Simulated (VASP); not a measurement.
Wanted: the native input for a VASP 6.6.1 run.

- Task: single point
- Functional: PBEsol
- Potentials or basis: VASP PAW PBE potentials, release 64 (Al, Co)
- Cutoff: 520 eV
- k mesh: 12 × 12 × 12
- Occupations: gaussian, width 0.1 eV
- Spin: no spin polarisation
- Dipole correction: no
- Further INCAR settings: ALGO = Normal; EDIFF = 1e-07; NBANDS = 23

The structure of AlCo3 lies in POSCAR:

```
AlCo3
1.0
    3.7777255043      0.0000000000      0.0000000000
    0.0000000000      3.7777255043      0.0000000000
    0.0000000000      0.0000000000      3.7777255043
Al Co
1 3
Direct
    0.0000000000      0.0000000000      0.0000000000
    0.5000000000      0.5000000000      0.0000000000
    0.5000000000      0.0000000000      0.5000000000
    0.0000000000      0.5000000000      0.5000000000
```

One way to write it, as run:

INCAR

```
SYSTEM = AlCo3
PREC = Accurate
ENCUT = 520
EDIFF = 1E-7
ISMEAR = 0
SIGMA = 0.1
LREAL = .False.
LASPH = .True.
NELM = 60
ALGO = Normal
ISIF = 2
LWAVE = .False.
LCHARG = .True.
GGA = PS
LELF = .True.
LVHAR = .True.
NBANDS = 23
```

KPOINTS

```
Automatic mesh
0
Gamma
  12 12 12
  0 0 0
```

Potentials or basis: VASP PAW PBE potentials, release 64 (Al, Co).

Command:

```sh
$ cat potpaw_PBE.64/Al/POTCAR potpaw_PBE.64/Co/POTCAR > POTCAR
$ mpirun -np 1 vasp_std > vasp.out
```

Results of the run:

```json
{"Pressure": "-31.6 GPa", "Band gap on the k mesh": "zero (bands 15 and 16 overlap by 0.79 eV)"}
```

Caveat: the cell stands under tension; the PAW data sets were made with another functional, which shifts forces and pressure a little; the run has no spin polarisation.

Wall time 38 s on 1 thread of Intel(R) Xeon(R) 6975P-C (Granite Rapids), with other jobs on the host, peak memory 0.22 GiB.
